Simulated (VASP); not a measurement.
YbB2Ru3, 18 atoms in the cell. The structure is hexagonal, space group P6/mmm (No. 191). Conventional cell: a = 5.460 Å, b = 5.460 Å, c = 2.962 Å, α = 90.00°, β = 90.00°, γ = 120.00°. Yb (site symmetry 6/mmm) has 2 Yb at 2.96 Å and 12 Ru at 3.11 Å and 6 B at 3.15 Å within 3.9 Å. B (site symmetry -6m2) has 6 Ru at 2.16 Å and 2 B at 2.96 Å within 3.0 Å. Within 3.2 Å of Ru (site symmetry mmm) lie 4 B at 2.16 Å and 6 Ru at 2.73 to 2.96 Å and 4 Yb at 3.11 Å. 

| Item | Value |
| --- | --- |
| Program | VASP 6.6.1 |
| Task | single point |
| Functional | PBEsol |
| Potentials or basis | VASP PAW PBE potentials, release 64 (Yb, B, Ru_pv) |
| Cutoff | 690 eV |
| k mesh | 4 × 4 × 4, shifted |
| Occupations | gaussian, width 0.05 eV |
| Spin | no spin polarisation |
| Dipole correction | no |
| Second try | not_converged |
| Further INCAR settings | ALGO = All; EDIFF = 1e-06; NBANDS = 123 |

Potentials or basis: VASP PAW PBE potentials, release 64 (Yb, B, Ru_pv).

Run with:

```sh
$ cat potpaw_PBE.64/Yb/POTCAR potpaw_PBE.64/B/POTCAR potpaw_PBE.64/Ru_pv/POTCAR > POTCAR
$ mpirun -np 4 vasp_std > vasp.out
```

Hardware: 4 MPI ranks on Intel(R) Xeon(R) Platinum 8259CL CPU @ 2.50GHz (Skylake/Cascade Lake), with other jobs on the host.

Question: How long does it take, and how much memory?

Answer: Run time: 25 min on 4 MPI ranks on Intel(R) Xeon(R) Platinum 8259CL CPU @ 2.50GHz (Skylake/Cascade Lake) (shared host), peak memory 1 GiB a rank. Counts: scf iterations 89, k points 10.
